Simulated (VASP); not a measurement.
A run of VASP 6.6.1 is set up as follows.

The input INCAR:

```
PREC = Accurate ; ENCUT = 600
EDIFF = 1E-6 ; ISMEAR = 0
SIGMA = 0.1 ; LREAL = False
LASPH = True ; NELM = 200
ALGO = Normal ; ISIF = 2
LWAVE = False ; LCHARG = False
GGA = PE ; NBANDS = 34
GGA_COMPAT = False ; LMAXMIX = 6
```

KPOINTS

```
regular mesh
0
Gamma
  8 8 4
```

The input POSCAR:

```
CsNdBr4
1.0
    5.7609977766      0.0000000000      0.0000000000
    0.0000000000      5.7609977766      0.0000000000
    0.0000000000      0.0000000000     10.6918088342
Cs Nd Br
1 1 4
Direct
    0.0000000000      0.0000000000      0.0000000000
    0.5000000000      0.5000000000      0.5000000000
    0.0000000000      0.0000000000      0.6593065419
    0.0000000000      0.0000000000      0.3406934581
    0.5000000000      0.0000000000      0.0000000000
    0.0000000000      0.5000000000      0.0000000000
```

Potentials or basis: VASP PAW PBE potentials, release 64 (Cs_sv, Nd, Br).

Run with:

```console
$ cat potpaw_PBE.64/Cs_sv/POTCAR potpaw_PBE.64/Nd/POTCAR potpaw_PBE.64/Br/POTCAR > POTCAR
$ mpirun -np 1 vasp_std > vasp.out
```

Question: Estimate the largest force.

Answer: 0.009 eV/Å.

Question: Estimate the pressure.

Answer: 0.4 GPa.

Forces in eV/Å, atoms in the order of the input:
```
Cs   0.000  0.000  0.000
Nd   0.000  0.000  0.000
Br   0.000  0.000 -0.009
Br   0.000  0.000  0.009
Br   0.000  0.000  0.000
Br   0.000  0.000  0.000
```

Caveat: spin-orbit coupling is left out, which moves the levels of the heavy elements; an odd number of electrons without spin polarisation forces a metal; a magnetic or distorted state may lie lower; the run has no spin polarisation; semilocal functionals describe open f shells poorly, which spoils levels, moments and volumes. Spin polarisation is off, so any magnetic state and its effect on volume and gap are missing.

Time and hardware: the PBE single point behind this (6 atoms in its input) took 44 min of wall time on one MPI rank of virtual AMD Turin. The host was shared with other jobs, which can slow a run.
